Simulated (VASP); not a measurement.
# HfB3N (R-3m) in VASP: relaxation of cell and atoms with PBE

Aim: the relaxation of cell and atoms of HfB3N with PBE.

Everything below comes from runs of VASP 6.6.1. Logs are shortened: lines on timing, memory, paths and dates and some standing lists are left out, and cuts for length are marked.

## Step 1: The cell of the first run

It takes space group R-3m (No. 166, trigonal). Conventional cell: a = 5.157 Å, b = 5.157 Å, c = 8.249 Å, α = 90.00°, β = 90.00°, γ = 120.00°. Hf (site symmetry -3m) has 12 B at 2.58 to 3.13 Å and 6 N at 3.28 Å within 3.4 Å. Within 2.7 Å of B (site symmetry 2/m) lie 2 N at 2.03 Å and 2 Hf at 2.58 Å and 4 B at 2.58 Å. Within 2.7 Å of N (site symmetry -3m) lie 6 B at 2.03 Å.

The cell was generated, and may not be a known phase.

## Step 2: Relaxation of cell and atoms, PBE

INCAR

```
PREC = Accurate ; ENCUT = 600
EDIFF = 1E-7 ; ISMEAR = 0
SIGMA = 0.2 ; LREAL = False
LASPH = True ; NELM = 120
ALGO = Normal ; ISIF = 3
LWAVE = False ; LCHARG = False
GGA = PE ; IBRION = 2
NSW = 36 ; EDIFFG = -0.08
GGA_COMPAT = False ; NELMIN = 4
```

KPOINTS

```
regular mesh
0
Gamma
  4 4 4
```

POSCAR

```
HfB3N
1.0
    2.5786382700      1.4887775000      2.7496885300
   -2.5786382700      1.4887775000      2.7496885300
    0.0000000000     -2.9775550000      2.7496885300
Hf B N
1 3 1
Direct
    0.0000000000      0.0000000000      0.0000000000
    0.5000000000      0.5000000000      0.0000000000
    0.0000000000      0.5000000000      0.5000000000
    0.5000000000      0.0000000000      0.5000000000
    0.5000000000      0.5000000000      0.5000000000
```

Potentials or basis: VASP PAW PBE potentials, release 64 (Hf_pv, B, N).

On the command line:

```
> cat potpaw_PBE.64/Hf_pv/POTCAR potpaw_PBE.64/B/POTCAR potpaw_PBE.64/N/POTCAR > POTCAR
> mpirun -np 1 vasp_std > vasp.out
```

OUTCAR:

```text
PREC = Accurate
   ENCUT = 600
   EDIFF = 1E-7
   ISMEAR = 0
   LREAL = False
   LASPH = True
   NELM = 120
   ISIF = 3
   GGA = PE
   IBRION = 2
   NSW = 36
   EDIFFG = -0.08
   NELMIN = 4

 ion  position               nearest neighbor table
   1  0.000  0.000  0.000-   2 2.58   2 2.58   3 2.58   3 2.58   4 2.58   4 2.58
   2  0.500  0.500  0.000-   1 2.58   1 2.58
   3  0.000  0.500  0.500-   1 2.58   1 2.58
   4  0.500  0.000  0.500-   1 2.58   1 2.58
   5  0.500  0.500  0.500-

  LATTYP: Found a trigonal (rhomboedric) cell.
 ALAT       =     4.0529767806
 COS(alpha) =     0.1904147037

  Lattice vectors:

 A1 = (   2.5786382700,   1.4887775000,   2.7496885300)
 A2 = (  -2.5786382700,   1.4887775000,   2.7496885300)
 A3 = (   0.0000000000,  -2.9775550000,   2.7496885300)

Analysis of symmetry for initial positions (statically):
=====================================================================
 Subroutine PRICEL returns:
 Original cell was already a primitive cell.

 Routine SETGRP: Setting up the symmetry group for a
 trigonal (rhombohedral) supercell.

 Subroutine GETGRP returns: Found 12 space group operations
 (whereof 12 operations were pure point group operations)
 out of a pool of 12 trial point group operations.

The static configuration has the point symmetry D_3d.

Analysis of symmetry for dynamics (positions and initial velocities):
=====================================================================
 Subroutine PRICEL returns:
 Original cell was already a primitive cell.

 Routine SETGRP: Setting up the symmetry group for a
 trigonal (rhombohedral) supercell.

 Subroutine GETGRP returns: Found 12 space group operations
 (whereof 12 operations were pure point group operations)
 out of a pool of 12 trial point group operations.

The dynamic configuration has the point symmetry D_3d.

 Subroutine INISYM returns: Found 12 space group operations
 (whereof 12 operations are pure point group operations),
 and found     1 'primitive' translations

----------------------------------------------------------------------------------------

                                     Primitive cell

  volume of cell :      63.3366

  direct lattice vectors                    reciprocal lattice vectors
     2.578638270  1.488777500  2.749688530     0.193900791  0.111948674  0.121225851
    -2.578638270  1.488777500  2.749688530    -0.193900791  0.111948674  0.121225851
     0.000000000 -2.977555000  2.749688530     0.000000000 -0.223897348  0.121225851

  length of vectors
     4.052976781  4.052976781  4.052976781     0.254608973  0.254608973  0.254608973

  position of ions in fractional coordinates (direct lattice)
     0.000000000  0.000000000  0.000000000
     0.500000000  0.500000000  0.000000000
     0.000000000  0.500000000  0.500000000
     0.500000000  0.000000000  0.500000000
     0.500000000  0.500000000  0.500000000

  ion indices of the primitive-cell ions
   primitive index   ion index
                 1           1
                 2           2
                 3           3
                 4           4
                 5           5

----------------------------------------------------------------------------------------

 KPOINTS: regular mesh

Automatic generation of k-mesh.
 Grid dimensions read from file:
 generate k-points for:    4    4    4

 Generating k-lattice:

  Cartesian coordinates                     Fractional coordinates (reciprocal lattice)
     0.048475198  0.027987168  0.030306463     0.250000000  0.000000000  0.000000000
    -0.048475198  0.027987168  0.030306463     0.000000000  0.250000000  0.000000000
     0.000000000 -0.055974337  0.030306463     0.000000000  0.000000000  0.250000000

  Length of vectors
     0.063652243  0.063652243  0.063652243

  Shift w.r.t. Gamma in fractional coordinates (k-lattice)
     0.000000000  0.000000000  0.000000000

 Subroutine IBZKPT returns following result:
 ===========================================

 Found     13 irreducible k-points:

 Following reciprocal coordinates:
            Coordinates               Weight
  0.000000  0.000000  0.000000      1.000000
  0.250000  0.000000  0.000000      6.000000
  0.500000  0.000000  0.000000      3.000000
  0.250000  0.250000  0.000000      6.000000
  0.500000  0.250000  0.000000     12.000000
 -0.250000  0.250000  0.000000      6.000000
  0.500000  0.500000  0.000000      3.000000
  0.250000  0.250000  0.250000      2.000000
  0.500000  0.250000  0.250000      6.000000
 -0.250000  0.250000  0.250000      6.000000
  0.500000  0.500000  0.250000      6.000000
 -0.250000  0.500000  0.250000      6.000000
  0.500000  0.500000  0.500000      1.000000
   k-points           NKPTS =     13   k-points in BZ     NKDIM =     13   number of bands    NBANDS=     16
   number of dos      NEDOS =    301   number of ions     NIONS =      5
   total plane-waves  NPLWV =  32768
   dimension x,y,z NGX =    32 NGY =   32 NGZ =   32
   dimension x,y,z NGXF=    64 NGYF=   64 NGZF=   64
   ions per type =               1   3   1
   NGX,Y,Z   is equivalent  to a cutoff of  13.13, 13.13, 13.13 a.u.
   NGXF,Y,Z  is equivalent  to a cutoff of  26.25, 26.25, 26.25 a.u.
 SYSTEM =  unknown system
   PREC   = accura    normal or accurate (medium, high low for compatibility)
   ISTART =      0    job   : 0-new  1-cont  2-samecut
   ICHARG =      2    charge: 1-file 2-atom 10-const
   ISPIN  =      1    spin polarized calculation?
   LNONCOLLINEAR =      F non collinear calculations
   LSORBIT =      F    spin-orbit coupling
   LASPH  =      T    aspherical Exc in radial PAW
   ENCUT  =  600.0 eV  44.10 Ry    6.64 a.u.   8.09  8.09  8.09*2*pi/ulx,y,z
   NELM   =    120;   NELMIN=  4; NELMDL= -5     # of ELM steps
   EDIFF  = 0.1E-06   stopping-criterion for ELM
   LREAL  =      F    real-space projection
   EDIFFG = -.8E-01   stopping-criterion for IOM
   NSW    =     36    number of steps for IOM
   IBRION =      2    ionic relax: 0-MD 1-quasi-New 2-CG
   NFREE  =      1    steps in history (QN), initial steepest desc. (CG)
   ISIF   =      3    stress and relaxation
   ISYM   =      2    0-nonsym 1-usesym 2-fastsym
   POTIM  = 0.5000    time-step for ionic-motion
   TEBEG  =    0.0;   TEEND  =   0.0 temperature during run
   PSTRESS=    0.0 pullay stress
   NELECT =      24.0000    total number of electrons
   NUPDOWN=      -1.0000    fix difference up-down
   EMIN   =  10.00;   EMAX   =-10.00  energy-range for DOS
   EFERMI =   0.00;   METHOD = LEGACY
   ISMEAR =     0;   SIGMA  =   0.20  broadening in eV -4-tet -1-fermi 0-gaus
   EFERMI_NEDOS =   21; number of points for ismear=-14 and -15
   IALGO  =     38    algorithm
   IMIX   =      4    mixing-type and parameters
     AMIX     =   0.40;   BMIX     =  1.00
     AMIX_MAG =   1.60;   BMIX_MAG =  1.00
  volume/ion in A,a.u.               =      12.67        85.48
  Fermi-wavevector in a.u.,A,eV,Ry     =   1.184660  2.238682 19.094667  1.403418
  Thomas-Fermi vector in A             =   2.320869
   LORBIT       =      0    0 simple, 1 ext, 2 COOP (PROOUT), +10 PAW based schemes
   GGA     = PE    functional components
   LHFCALC =     F    Hartree Fock is set to
   AEXX    =    0.0000 exact exchange contribution
   IVDW    =     0    specifies the selected vdW correction
   LEPSILON=     F    determine dielectric tensor
   LRPA    =     F    only Hartree local field effects (RPA)
 conjugate gradient relaxation of ions
 non-spin polarized calculation
 Gauss-broadening in eV      SIGMA  =   0.20
  energy-cutoff  :      600.00
  volume of cell :       63.34
 maximum number of plane-waves:      2128
   NGX = 17   NGY = 17   NGZ = 17

--------------------------------------- Ionic step        1  -------------------------------------------

 number of electron      24.0000000 magnetization

 Free energy of the ion-electron system (eV)
  ---------------------------------------------------
  ext. energy  EPLUGINS =         0.00000000
  ---------------------------------------------------
  free energy    TOTEN  =       -30.92073908 eV

  energy without entropy =      -30.85231539  energy(sigma->0) =      -30.88652724

------------------------ aborting loop because EDIFF is reached ----------------------------------------

  FORCE on cell =-STRESS in cart. coord.  units (eV):
  Direction    XX          YY          ZZ          XY          YZ          ZX
  --------------------------------------------------------------------------------------
  -------------------------------------------------------------------------------------
  Total      -12.5865542    -12.5865542     -8.6931238      0.0000000      0.0000000      0.0000000
  in kB     -318.3922300   -318.3922303   -219.9031607      0.0000000      0.0000000      0.0000000
  external PRESSURE =    -285.5625403 kB  Pullay stress =       0.0000000 kB

 VOLUME and BASIS-vectors are now :
 -----------------------------------------------------------------------------
  energy-cutoff  :      600.00
  volume of cell :       63.34
      direct lattice vectors                 reciprocal lattice vectors
     2.578638270  1.488777500  2.749688530     0.193900791  0.111948674  0.121225851
    -2.578638270  1.488777500  2.749688530    -0.193900791  0.111948674  0.121225851
     0.000000000 -2.977555000  2.749688530     0.000000000 -0.223897348  0.121225851

 POSITION                                       TOTAL-FORCE (eV/Angst)
 -----------------------------------------------------------------------------------
      0.00000      0.00000      0.00000         0.000000     -0.000000     -0.000000
      0.00000      1.48878      2.74969         0.000000      0.000000     -0.000000
     -1.28932     -0.74439      2.74969        -0.000000      0.000000     -0.000000
      1.28932     -0.74439      2.74969        -0.000000     -0.000000     -0.000000
      0.00000      0.00000      4.12453         0.000000      0.000000      0.000000
 -----------------------------------------------------------------------------------
    total drift:                               -0.000000      0.000000     -0.000000

  FREE ENERGIE OF THE ION-ELECTRON SYSTEM (eV)
  ---------------------------------------------------
  free  energy   TOTEN  =       -30.9207390833 eV
[... 104 lines left out ...]
 POSITION                                       TOTAL-FORCE (eV/Angst)
 -----------------------------------------------------------------------------------
     -2.34940     -1.35643      5.04637        -0.000000      0.000000      0.000000
     -0.00000      1.35643      2.52318        -0.000000     -0.000000     -0.000000
      1.17470      0.67821      5.04637        -0.000000     -0.000000      0.000000
      1.17470     -0.67821      2.52318         0.000000      0.000000     -0.000000
     -0.00000      0.00000      3.78477         0.000000      0.000000      0.000000
 -----------------------------------------------------------------------------------
    total drift:                               -0.000000      0.000000     -0.000000

  FREE ENERGIE OF THE ION-ELECTRON SYSTEM (eV)
  ---------------------------------------------------
  free  energy   TOTEN  =       -32.6324321853 eV

  energy  without entropy=      -32.6066389558  energy(sigma->0) =      -32.61953557

--------------------------------------- Ionic step        5  -------------------------------------------

 number of electron      24.0000000 magnetization

 Free energy of the ion-electron system (eV)
  ---------------------------------------------------
  ext. energy  EPLUGINS =         0.00000000
  ---------------------------------------------------
  free energy    TOTEN  =       -32.63857560 eV

  energy without entropy =      -32.60860920  energy(sigma->0) =      -32.62359240

 E-fermi :   6.5724     XC(G=0): -12.1212

 val. band max:        6.5257022550   @ k =   0.5000   0.5000   0.5000
 cond. band min:       6.6811926101   @ k =  -0.2500   0.2500   0.0000
 fundamental gap:      0.1554903551
 Fermi energy:         6.5723598362

 k-point     1 :       0.0000    0.0000    0.0000
  band No.  band energies     occupation
      1     -23.5772      2.00000
      2     -23.5193      2.00000
      3     -23.5193      2.00000
      4     -11.3968      2.00000
      5      -1.7642      2.00000
      6      -0.4863      2.00000
[... 8 lines left out ...]
     15       7.9285      0.00000
     16       8.9774      0.00000

 k-point     2 :       0.2500    0.0000    0.0000
  band No.  band energies     occupation
      1     -23.6179      2.00000
      2     -23.5370      2.00000
      3     -23.5122      2.00000
      4     -11.1144      2.00000
      5      -3.2802      2.00000
      6      -1.2863      2.00000
[... 8 lines left out ...]
     15       8.8596      0.00000
     16       9.5622      0.00000
[... 220 lines left out ...]
 VOLUME and BASIS-vectors are now :
 -----------------------------------------------------------------------------
  energy-cutoff  :      600.00
  volume of cell :       47.95
      direct lattice vectors                 reciprocal lattice vectors
     2.356322305  1.360423318  2.493097945     0.212195080  0.122510886  0.133702462
    -2.356322305  1.360423318  2.493097945    -0.212195080  0.122510886  0.133702462
    -0.000000000 -2.720846636  2.493097945     0.000000000 -0.245021773  0.133702462

 POSITION                                       TOTAL-FORCE (eV/Angst)
 -----------------------------------------------------------------------------------
      0.00000      0.00000      0.00000        -0.000000      0.000000     -0.000000
     -0.00000      1.36042      2.49310        -0.000000      0.000000     -0.000000
     -1.17816     -0.68021      2.49310        -0.000000      0.000000     -0.000000
      1.17816     -0.68021      2.49310         0.000000     -0.000000      0.000000
     -0.00000      0.00000      3.73965        -0.000000     -0.000000     -0.000000
 -----------------------------------------------------------------------------------
    total drift:                               -0.000000      0.000000     -0.000000

  FREE ENERGIE OF THE ION-ELECTRON SYSTEM (eV)
  ---------------------------------------------------
  free  energy   TOTEN  =       -32.6385755967 eV

  energy  without entropy=      -32.6086091955  energy(sigma->0) =      -32.62359240

 reached required accuracy - stopping structural energy minimisation
```

It took 52 s on 1 thread of Intel Xeon 8481C, shared host; peak memory 0.2 GiB.

Results:

```yaml
Free_energy: -32.6386 eV
Relaxed_volume: 9.59 Å³/atom
Relaxed_cell: a = 3.690 Å, b = 3.690 Å, c = 3.690 Å, α = 79.36°, β = 79.36°, γ = 79.36°
Space_group_after_relaxing_to_0.1_Å: R-3m (No. 166)
Energy_gained_by_relaxing: 343.6 meV/atom
Ionic_steps: 5
Pressure_after_relaxing: 0.1 GPa
Band_gap_on_the_k_mesh: zero (bands 12 and 13 overlap by 3.14 eV)
```

Step by step:
```csv
step,energy change (eV),largest force (eV/Å),pressure (GPa),volume (Å³)
1,0.0000,0.0000,-28.56,63.34
2,-1.4571,0.0000,17.55,44.79
3,-1.6804,0.0000,-0.63,48.71
4,-1.7117,0.0000,-0.30,48.25
5,-1.7178,0.0000,0.10,47.95
```

Final structure:
```
CELL_PARAMETERS angstrom
2.35632 1.36042 2.49310
-2.35632 1.36042 2.49310
0.00000 -2.72085 2.49310
ATOMIC_POSITIONS crystal
Hf 0.00000 0.00000 0.00000
B 0.50000 0.50000 0.00000
B 0.00000 0.50000 0.50000
B 0.50000 0.00000 0.50000
N 0.50000 0.50000 0.50000
```

Caveat: the k points lie up to 0.44 Å⁻¹ apart in the final cell, too coarse for converged energies and pressures of a metal; the volume moved by over 15 % at a fixed basis, so the end points are rough; spin-orbit coupling is left out, which moves the levels of the heavy elements.

The gap in the log of VASP goes by the Fermi energy; the results here count the filled bands.